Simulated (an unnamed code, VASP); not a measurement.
**One calculation of AlTlTeO2, two programs**

```
Al Tl Te O
1.0
     1.58962    0.91776    9.61856
    -1.58962    0.91776    9.61856
     0.00000   -1.83553    9.61856
Al Tl Te O
1 1 1 2
Direct
  0.17620 0.17620 0.17620
  0.30264 0.30264 0.30264
  0.75762 0.75762 0.75762
  0.01903 0.01903 0.01903
  0.52726 0.52726 0.52726
```

Alike in both runs: functional PBE; dispersion D3(BJ); k mesh 6 × 6 × 6; occupations gaussian, width 0.1 eV; no spin polarisation.

The unnamed code relaxed the structure, and its values are those at the end. VASP's run is a single point on that final structure, the one shown.

```csv
,VASP,unnamed code
version,VASP 6.6.1,unnamed code
potentials or method,"VASP PAW PBE potentials, release 64 (Al, Tl_d, Te, O)","scalar-relativistic, plane waves, PAW"
plane-wave cutoff (eV),520,420
valence electrons in the cell,34,44
```

```csv
,VASP,unnamed code,unnamed code less VASP
gap on the k mesh at the Fermi level (eV),none,none,-
pressure (GPa),-0.1,-0.1,+0.05
rms of the force components (eV/Å),0.020,0.015,-0.0048
```

A gap of «none» marks a metal or a gap that the smearing closes. VASP's potentials hold 34 valence electrons a cell and the unnamed code's 44, so a difference there can come from the potentials and not from the codes.

The k mesh is coarse, so the values compare programs but aren't converged. Neither program's run includes spin-orbit coupling.

How long it took:

|  | unnamed code | VASP |
| --- | --- | --- |
| wall time | 7.1 min | not given |
| run on | 1 thread | 1 core |
| processor | Intel Xeon at 2.5 GHz (Skylake/Cascade Lake) | virtual AMD Turin |
| launch command | `dft run input.yaml --threads 1 --pin off --max-ram 2560MiB --backend cpu --events-out ev --progress --plain --runs-dir out` | `mpirun -np 1 vasp_std > vasp.out` |

Each run was timed once on a host shared with other jobs, which can slow it. The unnamed code's time covers its whole relaxation, of 26 steps. The unnamed code was a development build.
